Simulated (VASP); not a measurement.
Input of a VASP 6.6.1 run:

File POSCAR:

```
C
1.0
    2.1292574478     -1.2293411703     -0.0104469563
    2.1292574478      1.2293411703     -0.0104469563
   -1.3975272927      0.0000000000      3.6463926539
C
2
Direct
    0.8333458971      0.8333458971      0.0000374669
    0.1666541029      0.1666541029      0.9999625331
```

Contents of INCAR.step1:

```
ALGO = Normal
EDIFF = 1E-5
ENCUT = 660
GGA = PE
GGA_COMPAT = False
ISMEAR = 0
LASPH = True
LCHARG = False
LREAL = False
LWAVE = True
NBANDS = 11
NELM = 120
PREC = Accurate
SIGMA = 0.02
```

The input INCAR.step2:

```
ALGO = Normal
EDIFF = 1E-6
ENCUT = 660
GGA_COMPAT = False
ISIF = 2
ISMEAR = 0
ISTART = 1
LASPH = True
LCHARG = False
LMIXTAU = True
LREAL = False
LWAVE = False
METAGGA = R2SCAN
NBANDS = 11
NELM = 120
PREC = Accurate
SIGMA = 0.02
```

File KPOINTS:

```
k-points
0
Gamma
  14 14 8
```

Potentials or basis: VASP PAW PBE potentials, release 64 (C).

Launch:

```bash
$ cat potpaw_PBE.64/C/POTCAR > POTCAR
$ cp INCAR.step1 INCAR
$ mpirun -np 1 vasp_std > vasp.out
$ cp INCAR.step2 INCAR
$ mpirun -np 1 vasp_std > vasp.out
```

Q: Estimate the pressure.

A: -1.0 GPa.

Q: What does it give for the largest force?

A: 0.004 eV/Å.

Forces in eV/Å, atoms in the order of the input:
```
C    0.000  0.000 -0.004
C    0.000  0.000  0.004
```

Caveat: the PAW data sets were made with another functional, which shifts forces and pressure a little.

Timing: the r2SCAN single point behind this (2 atoms in its input) took 4.9 min (wall time) on one MPI rank of Intel Xeon (Emerald Rapids). The host was shared with other jobs, which can slow a run.
